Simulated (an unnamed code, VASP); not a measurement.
KBr3 in VASP and in the unnamed code

```
CELL_PARAMETERS angstrom
4.30138 0.00000 0.00000
0.00000 4.30138 0.00000
0.00000 0.00000 8.44285
ATOMIC_POSITIONS crystal
K 0.00000 0.00000 0.00000
Br 0.50000 0.50000 0.00000
Br 0.00000 0.50000 0.50000
Br 0.50000 0.00000 0.50000
```

Change from the starting cell: species swapped into the SrPb3 type (P4/mmm, No. 123).

Alike in both runs: functional PBE; k mesh 12 × 12 × 6; occupations gaussian, width 0.1 eV; no spin polarisation.

The unnamed code relaxed the structure, and its values are those at the end. VASP's run is a single point on that final structure, the one shown.

|  | VASP | unnamed code |
| --- | --- | --- |
| version | VASP 6.6.1 | unnamed code |
| potentials or method | VASP PAW PBE potentials, release 64 (K_sv, Br) | scalar-relativistic, plane waves, PAW |
| plane-wave cutoff (eV) | 520 | 420 |
| valence electrons in the cell | 30 | 30 |

```tsv
	VASP	unnamed code	unnamed code less VASP
gap on the k mesh at the Fermi level (eV)	none	none	-
pressure (GPa)	0.0	0.0	-0.02
```

A gap of «none» marks a metal or a gap that the smearing closes.

Run times:

|  | VASP | unnamed code |
| --- | --- | --- |
| wall time | not given | 73 s |
| run on | 1 core | 1 thread |
| processor | Intel Xeon 6975P-C (Granite Rapids) | Arm Neoverse V1 |
| launch command | `mpirun -np 1 vasp_std > vasp.out` | `dft run input.yaml --threads 1 --pin off --max-ram 2048MiB --backend cpu --events-out ev --progress --plain --runs-dir out` |

Each run was timed once on a host shared with other jobs, which can slow it. The unnamed code's time covers its whole relaxation, of 3 steps. The unnamed code was a development build.
